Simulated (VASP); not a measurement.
# TiCo (Pm-3m) in VASP: single point with r2SCAN

Aim: the single point of TiCo with r2SCAN.

Program: VASP 6.6.1. These are calculated values, not measurements. Logs are shortened: lines on timing, memory, paths and dates and some standing lists are left out, and cuts for length are marked.

### 1 The cell of the first run

The structure is cubic, space group Pm-3m (No. 221). Conventional cell: a = 2.986 Å, b = 2.986 Å, c = 2.986 Å, α = 90.00°, β = 90.00°, γ = 90.00°. Ti (site symmetry m-3m) has 8 Co at 2.59 Å and 6 Ti at 2.99 Å within 3.4 Å. Within 3.4 Å of Co (site symmetry m-3m) lie 8 Ti at 2.59 Å and 6 Co at 2.99 Å.

### 2 Single point, r2SCAN, collinear spin, ferromagnetic start

Contents of POSCAR:

```
TiCo
1.0
    2.9861110000      0.0000000000      0.0000000000
    0.0000000000      2.9861110000      0.0000000000
    0.0000000000      0.0000000000      2.9861110000
Ti Co
1 1
Direct
    0.0000000000      0.0000000000      0.0000000000
    0.5000000000      0.5000000000      0.5000000000
```

Contents of INCAR.step1:

```
PREC     = Accurate       # precision mode
ENCUT    = 660            # plane-wave cutoff, eV
ISMEAR   = -1             # smearing method
SIGMA    = 0.1            # smearing width, eV
LREAL    = F              # projectors in reciprocal space
LASPH    = T              # aspherical terms in the spheres
NELM     = 200            # most SCF steps
ISPIN    = 2              # spin polarisation
MAGMOM   = 0 2.5          # initial moments
LMAXMIX  = 4              # l up to which the mixer works
NBANDS   = 22             # bands
GGA      = PE             # functional
ALGO     = Normal         # electronic algorithm
EDIFF    = 1E-5           # SCF threshold, eV
LWAVE    = T              # write WAVECAR
LCHARG   = F              # write CHGCAR
GGA_COMPAT= F
```

Contents of INCAR.step2:

```
PREC     = Accurate       # precision mode
ENCUT    = 660            # plane-wave cutoff, eV
EDIFF    = 1E-6           # SCF threshold, eV
ISMEAR   = -1             # smearing method
SIGMA    = 0.1            # smearing width, eV
LREAL    = F              # projectors in reciprocal space
LASPH    = T              # aspherical terms in the spheres
NELM     = 200            # most SCF steps
ALGO     = Normal         # electronic algorithm
ISIF     = 2              # what is computed and relaxed
LWAVE    = F              # write WAVECAR
LCHARG   = T              # write CHGCAR
ISPIN    = 2              # spin polarisation
MAGMOM   = 0 2.5          # initial moments
LORBIT   = 11             # projections on sites
LMAXMIX  = 4              # l up to which the mixer works
METAGGA  = R2SCAN         # meta-GGA
LMIXTAU  = T            
LELF     = T              # ELF
LVHAR    = T            
NBANDS   = 22             # bands
ISTART   = 1            
GGA_COMPAT= F
```

Contents of KPOINTS:

```
regular mesh
0
Gamma
  6 6 6
```

Potentials or basis: VASP PAW PBE potentials, release 64 (Ti_sv, Co).

Run with:

```console
cat potpaw_PBE.64/Ti_sv/POTCAR potpaw_PBE.64/Co/POTCAR > POTCAR
cp INCAR.step1 INCAR
mpirun -np 1 vasp_std > vasp.out
cp INCAR.step2 INCAR
mpirun -np 1 vasp_std > vasp.out
```

OUTCAR:

```text
PREC = Accurate
   ENCUT = 660
   EDIFF = 1E-6
   ISMEAR = -1
   LREAL = F
   LASPH = T
   NELM = 200
   ISIF = 2
   ISPIN = 2
   LORBIT = 11
   METAGGA = R2SCAN
   ISTART = 1

 ion  position               nearest neighbor table
   1  0.000  0.000  0.000-   2 2.59   2 2.59   2 2.59   2 2.59   2 2.59   2 2.59   2 2.59   2 2.59

   2  0.500  0.500  0.500-   1 2.59   1 2.59   1 2.59   1 2.59   1 2.59   1 2.59   1 2.59   1 2.59

  LATTYP: Found a simple cubic cell.
 ALAT       =     2.9861110000

  Lattice vectors:

 A1 = (   2.9861110000,   0.0000000000,   0.0000000000)
 A2 = (   0.0000000000,   2.9861110000,   0.0000000000)
 A3 = (   0.0000000000,   0.0000000000,   2.9861110000)

Analysis of symmetry for initial positions (statically):
=====================================================================
 Subroutine PRICEL returns:
 Original cell was already a primitive cell.

 Routine SETGRP: Setting up the symmetry group for a
 simple cubic supercell.

 Subroutine GETGRP returns: Found 48 space group operations
 (whereof 48 operations were pure point group operations)
 out of a pool of 48 trial point group operations.

The static configuration has the point symmetry O_h .

Analysis of symmetry for dynamics (positions and initial velocities):
=====================================================================
 Subroutine PRICEL returns:
 Original cell was already a primitive cell.

 Routine SETGRP: Setting up the symmetry group for a
 simple cubic supercell.

 Subroutine GETGRP returns: Found 48 space group operations
 (whereof 48 operations were pure point group operations)
 out of a pool of 48 trial point group operations.

The dynamic configuration has the point symmetry O_h .

Analysis of structural, dynamic, and magnetic symmetry:
=====================================================================
 Subroutine PRICEL returns:
 Original cell was already a primitive cell.

 Routine SETGRP: Setting up the symmetry group for a
 simple cubic supercell.

 Subroutine GETGRP returns: Found 48 space group operations
 (whereof 48 operations were pure point group operations)
 out of a pool of 48 trial point group operations.

The overall configuration has the point symmetry O_h .

 Subroutine INISYM returns: Found 48 space group operations
 (whereof 48 operations are pure point group operations),
 and found     1 'primitive' translations

----------------------------------------------------------------------------------------

                                     Primitive cell

  volume of cell :      26.6267

  direct lattice vectors                    reciprocal lattice vectors
     2.986111000  0.000000000  0.000000000     0.334883733  0.000000000  0.000000000
     0.000000000  2.986111000  0.000000000     0.000000000  0.334883733  0.000000000
     0.000000000  0.000000000  2.986111000     0.000000000  0.000000000  0.334883733

  length of vectors
     2.986111000  2.986111000  2.986111000     0.334883733  0.334883733  0.334883733

  position of ions in fractional coordinates (direct lattice)
     0.000000000  0.000000000  0.000000000
     0.500000000  0.500000000  0.500000000

  ion indices of the primitive-cell ions
   primitive index   ion index
                 1           1
                 2           2

----------------------------------------------------------------------------------------

 KPOINTS: regular mesh

Automatic generation of k-mesh.
 Grid dimensions read from file:
 generate k-points for:    6    6    6

 Generating k-lattice:

  Cartesian coordinates                     Fractional coordinates (reciprocal lattice)
     0.055813956  0.000000000  0.000000000     0.166666667  0.000000000  0.000000000
     0.000000000  0.055813956  0.000000000     0.000000000  0.166666667  0.000000000
     0.000000000  0.000000000  0.055813956     0.000000000  0.000000000  0.166666667

  Length of vectors
     0.055813956  0.055813956  0.055813956

  Shift w.r.t. Gamma in fractional coordinates (k-lattice)
     0.000000000  0.000000000  0.000000000

 Subroutine IBZKPT returns following result:
 ===========================================

 Found     20 irreducible k-points:

 Following reciprocal coordinates:
            Coordinates               Weight
  0.000000  0.000000  0.000000      1.000000
  0.166667  0.000000  0.000000      6.000000
  0.333333  0.000000  0.000000      6.000000
  0.500000  0.000000  0.000000      3.000000
  0.166667  0.166667  0.000000     12.000000
  0.333333  0.166667  0.000000     24.000000
[... 12 lines left out ...]
  0.500000  0.500000  0.333333      6.000000
  0.500000  0.500000  0.500000      1.000000
   k-points           NKPTS =     20   k-points in BZ     NKDIM =     20   number of bands    NBANDS=     22
   number of dos      NEDOS =    301   number of ions     NIONS =      2
   total plane-waves  NPLWV =  21952
   dimension x,y,z NGX =    28 NGY =   28 NGZ =   28
   dimension x,y,z NGXF=    56 NGYF=   56 NGZF=   56
   ions per type =               1   1
   NGX,Y,Z   is equivalent  to a cutoff of  15.59, 15.59, 15.59 a.u.
   NGXF,Y,Z  is equivalent  to a cutoff of  31.18, 31.18, 31.18 a.u.
 SYSTEM =  unknown system
   PREC   = accura    normal or accurate (medium, high low for compatibility)
   ISTART =      1    job   : 0-new  1-cont  2-samecut
   ICHARG =      0    charge: 1-file 2-atom 10-const
   ISPIN  =      2    spin polarized calculation?
   LNONCOLLINEAR =      F non collinear calculations
   LSORBIT =      F    spin-orbit coupling
   LASPH  =      T    aspherical Exc in radial PAW
   ENCUT  =  660.0 eV  48.51 Ry    6.96 a.u.   6.26  6.26  6.26*2*pi/ulx,y,z
   NELM   =    200;   NELMIN=  2; NELMDL=  0     # of ELM steps
   EDIFF  = 0.1E-05   stopping-criterion for ELM
   LREAL  =      F    real-space projection
   EDIFFG = 0.1E-04   stopping-criterion for IOM
   NSW    =      0    number of steps for IOM
   IBRION =     -1    ionic relax: 0-MD 1-quasi-New 2-CG
   NFREE  =      0    steps in history (QN), initial steepest desc. (CG)
   ISIF   =      2    stress and relaxation
   ISYM   =      2    0-nonsym 1-usesym 2-fastsym
   POTIM  = 0.5000    time-step for ionic-motion
   TEBEG  =    0.0;   TEEND  =   0.0 temperature during run
   PSTRESS=    0.0 pullay stress
   NELECT =      21.0000    total number of electrons
   NUPDOWN=      -1.0000    fix difference up-down
   EMIN   =  10.00;   EMAX   =-10.00  energy-range for DOS
   EFERMI =   0.00;   METHOD = LEGACY
   ISMEAR =    -1;   SIGMA  =   0.10  broadening in eV -4-tet -1-fermi 0-gaus
   EFERMI_NEDOS =   21; number of points for ismear=-14 and -15
   IALGO  =     38    algorithm
   IMIX   =      4    mixing-type and parameters
     AMIX     =   0.40;   BMIX     =  1.00
     AMIX_MAG =   1.60;   BMIX_MAG =  1.00
  volume/ion in A,a.u.               =      13.31        89.84
  Fermi-wavevector in a.u.,A,eV,Ry     =   1.512546  2.858298 31.127354  2.287796
  Thomas-Fermi vector in A             =   2.622456
   LORBIT       =     11    0 simple, 1 ext, 2 COOP (PROOUT), +10 PAW based schemes
   METAGGA = R2SCAN    functional components
   LHFCALC =     F    Hartree Fock is set to
   AEXX    =    0.0000 exact exchange contribution
   IVDW    =     0    specifies the selected vdW correction
   LEPSILON=     F    determine dielectric tensor
   LRPA    =     F    only Hartree local field effects (RPA)
 spin polarized calculation
  energy-cutoff  :      660.00
  volume of cell :       26.63
 maximum number of plane-waves:      1064
 NGX is ok and might be reduce to    28

 number of electron      20.9999996 magnetization       0.9383147

 Free energy of the ion-electron system (eV)
  ---------------------------------------------------
  ext. energy  EPLUGINS =         0.00000000
  ---------------------------------------------------
  free energy    TOTEN  =       -27.03339322 eV

  energy without entropy =      -26.98128993  energy(sigma->0) =      -27.00734158

 E-fermi :   9.9233     XC(G=0): -13.6385

 val. band max:        9.8805501842   @ k =   0.3333   0.0000   0.0000
 cond. band min:       9.9304652104   @ k =   0.3333   0.1667   0.1667
 fundamental gap:      0.0499150262
 Fermi energy:         9.9233181821

 spin component 1

 k-point     1 :       0.0000    0.0000    0.0000
  band No.  band energies     occupation
      1     -49.4207      1.00000
      2     -24.4759      1.00000
      3     -24.4759      1.00000
      4     -24.4759      1.00000
      5       1.9519      1.00000
      6       5.1791      1.00000
[... 14 lines left out ...]
     21      30.2314      0.00000
     22      31.7844      0.00000
[... 451 lines left out ...]
 k-point    20 :       0.5000    0.5000    0.5000
  band No.  band energies     occupation
      1     -49.3296      1.00000
      2     -24.7008      1.00000
      3     -24.7008      1.00000
      4     -24.7008      1.00000
      5       6.6346      1.00000
      6       6.6347      1.00000
[... 14 lines left out ...]
     21      20.0109      0.00000
     22      24.5890      0.00000
 Fermi energy:         9.9233181821

 spin component 2

 k-point     1 :       0.0000    0.0000    0.0000
  band No.  band energies     occupation
      1     -49.6670      1.00000
      2     -24.7129      1.00000
      3     -24.7129      1.00000
      4     -24.7129      1.00000
      5       1.5540      1.00000
      6       6.5020      1.00000
[... 14 lines left out ...]
     21      30.6074      0.00000
     22      31.5836      0.00000
[... 452 lines left out ...]
  band No.  band energies     occupation
      1     -49.5703      1.00000
      2     -24.9516      1.00000
      3     -24.9516      1.00000
      4     -24.9516      1.00000
      5       7.3388      1.00000
      6       7.3391      1.00000
[... 14 lines left out ...]
     21      19.9765      0.00000
     22      24.4318      0.00000

------------------------ aborting loop because EDIFF is reached ----------------------------------------

  FORCE on cell =-STRESS in cart. coord.  units (eV):
  Direction    XX          YY          ZZ          XY          YZ          ZX
  --------------------------------------------------------------------------------------
  -------------------------------------------------------------------------------------
  Total        0.0919164      0.0919164      0.0919164     -0.0000000      0.0000000     -0.0000000
  in kB        5.5307732      5.5307732      5.5307732     -0.0000000      0.0000000     -0.0000000
  external PRESSURE =       5.5307732 kB  Pullay stress =       0.0000000 kB

 VOLUME and BASIS-vectors are now :
 -----------------------------------------------------------------------------
  energy-cutoff  :      660.00
  volume of cell :       26.63
      direct lattice vectors                 reciprocal lattice vectors
     2.986111000  0.000000000  0.000000000     0.334883733  0.000000000  0.000000000
     0.000000000  2.986111000  0.000000000     0.000000000  0.334883733  0.000000000
     0.000000000  0.000000000  2.986111000     0.000000000  0.000000000  0.334883733

 POSITION                                       TOTAL-FORCE (eV/Angst)
 -----------------------------------------------------------------------------------
      0.00000      0.00000      0.00000         0.000000      0.000000      0.000000
      1.49306      1.49306      1.49306         0.000000      0.000000      0.000000
 -----------------------------------------------------------------------------------
    total drift:                                0.000000      0.000000      0.000000

  FREE ENERGIE OF THE ION-ELECTRON SYSTEM (eV)
  ---------------------------------------------------
  free  energy   TOTEN  =       -27.0333932231 eV

  energy  without entropy=      -26.9812899336  energy(sigma->0) =      -27.00734158

 total charge

# of ion       s       p       d       tot
------------------------------------------
    1        2.243   6.195   1.813  10.251
    2        0.558   0.521   7.245   8.324
--------------------------------------------------
tot          2.802   6.715   9.057  18.574

 magnetization (x)

# of ion       s       p       d       tot
------------------------------------------
    1       -0.007  -0.034  -0.198  -0.240
    2        0.042  -0.027   1.346   1.361
--------------------------------------------------
tot          0.035  -0.061   1.148   1.122
```

It took 5.3 min on 1 thread of Intel Xeon (Emerald Rapids), shared host; peak memory 0.2 GiB.

What came out:

```
Free energy                                           : -27.0334 eV
Pressure                                              : 0.6 GPa
Net moment                                            : 0.94 μB per cell
Site moments                                          : Ti -0.24; Co +1.36 μB
Valence electrons inside the program's atomic spheres : Ti 10.25; Co 8.32
```

Caveat: the PAW data sets were made with another functional, which shifts forces and pressure a little.
